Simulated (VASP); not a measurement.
Input of a VASP 6.6.1 run:

File INCAR:

```
ALGO = Normal
EDIFF = 1E-6
EDIFFG = -0.002
ENCUT = 600
GGA = CA
IBRION = 2
ISIF = 3
ISMEAR = 0
LASPH = True
LCHARG = False
LREAL = False
LWAVE = False
NELM = 80
NSW = 100
PREC = Accurate
SIGMA = 0.025
```

KPOINTS

```
k-points
0
Gamma
  10 10 6
```

POSCAR

```
PtS2
1.0
    3.5432000000      0.0000000000      0.0000000000
   -1.7716000000      3.0685012107      0.0000000000
    0.0000000000      0.0000000000      5.0388000000
Pt S
1 2
Direct
    0.0000000000      0.0000000000      0.0000000000
    0.3333333333      0.6666666667      0.2270000000
    0.6666666667      0.3333333333      0.7730000000
```

Potentials or basis: VASP PAW LDA potentials, release 64 (Pt, S).

The run is started by

```bash
$ cat potpaw_LDA.64/Pt/POTCAR potpaw_LDA.64/S/POTCAR > POTCAR
$ mpirun -np 1 vasp_std > vasp.out
```

Q: Estimate the relaxed volume.

A: 16.64 Å³/atom.

Q: Estimate the band gap on the k mesh.

A: Zero (bands 11 and 12 overlap by 0.11 eV).

Final structure:
```
Pt S
1.0
     3.56183    0.00000    0.00000
    -1.78092    3.08464    0.00000
     0.00000    0.00000    4.54402
Pt S
1 2
Cartesian
  0.0000 0.0000 0.0000
  0.0000 2.0564 1.1876
  1.7809 1.0282 3.3564
```

Caveat: spin-orbit coupling is left out, which moves the levels of the heavy elements. LDA usually gives volumes a few per cent too small.

Timing: the LDA cell relaxation behind this (3 atoms in its input) took 6.2 min (wall time) on one MPI rank of Intel Xeon 6975P-C (Granite Rapids). The host was shared with other jobs, which can slow a run.
